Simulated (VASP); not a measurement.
Here is a VASP 6.6.1 calculation.

INCAR

```
SYSTEM = Sr
ALGO = Normal
EDIFF = 1E-6
ENCUT = 400
GGA = PE
GGA_COMPAT = .FALSE.
ISIF = 2
ISMEAR = 0
LASPH = .TRUE.
LCHARG = .FALSE.
LREAL = .FALSE.
LWAVE = .FALSE.
NBANDS = 17
NELM = 120
PREC = Accurate
SIGMA = 0.1
```

File KPOINTS:

```
k-points
0
G
  8 8 8
  0 0 0
```

File POSCAR:

```
Sr
1.0
    0.0000000000      3.9130000000      3.9130000000
    3.9130000000      0.0000000000      3.9130000000
    3.9130000000      3.9130000000      0.0000000000
Sr
2
Direct
    0.0000000000      0.0000000000      0.0000000000
    0.2500000000      0.2500000000      0.2500000000
```

Potentials or basis: VASP PAW PBE potentials, release 64 (Sr_sv).

The run is started by

```sh
$ cat potpaw_PBE.64/Sr_sv/POTCAR > POTCAR
$ mpirun -np 1 vasp_std > vasp.out
```

**Question.** What does it give for the band gap on the k mesh?

**Answer.** Zero (bands 10 and 11 overlap by 1.11 eV).

**Question.** What does it give for the pressure?

**Answer.** 2.3 GPa.

Cost: the PBE single point behind this (2 atoms in its input) took 23 s on one MPI rank of Intel Xeon Platinum 8375C (Ice Lake). The host was shared, so the time is rough.
